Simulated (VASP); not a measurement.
AlN, 4 atoms in the cell. The structure is orthorhombic, space group Imm2 (No. 44). The conventional cell has a = 3.097 Å, b = 3.134 Å, c = 4.380 Å, α = 90.00°, β = 90.00°, γ = 90.00°. Al (site symmetry mm2) has 4 N at 1.90 to 1.91 Å within 2.5 Å. Within 2.5 Å of N (site symmetry mm2) lie 4 Al at 1.90 to 1.91 Å. 

- Program: VASP 6.6.1
- Task: single point
- Functional: PBE
- Potentials or basis: VASP PAW PBE potentials, release 64 (Al, N)
- Cutoff: 600 eV
- k mesh: 6 × 4 × 6
- Occupations: gaussian, width 0.1 eV
- Spin: no spin polarisation
- Dipole correction: no
- Further INCAR settings: ALGO = Normal; EDIFF = 1e-06; NBANDS = 16

Potentials or basis: VASP PAW PBE potentials, release 64 (Al, N).

Launch:

```sh
$ cat potpaw_PBE.64/Al/POTCAR potpaw_PBE.64/N/POTCAR > POTCAR
$ mpirun -np 1 vasp_std > vasp.out
```

Hardware: 1 thread of Intel Xeon 8481C (shared host).

Task: How long does it take, and how much memory?

Result: It took 42 s on 1 thread of Intel Xeon 8481C, with other jobs on the host, peak memory 0.18 GiB. Counts: scf iterations 13, k points 48.
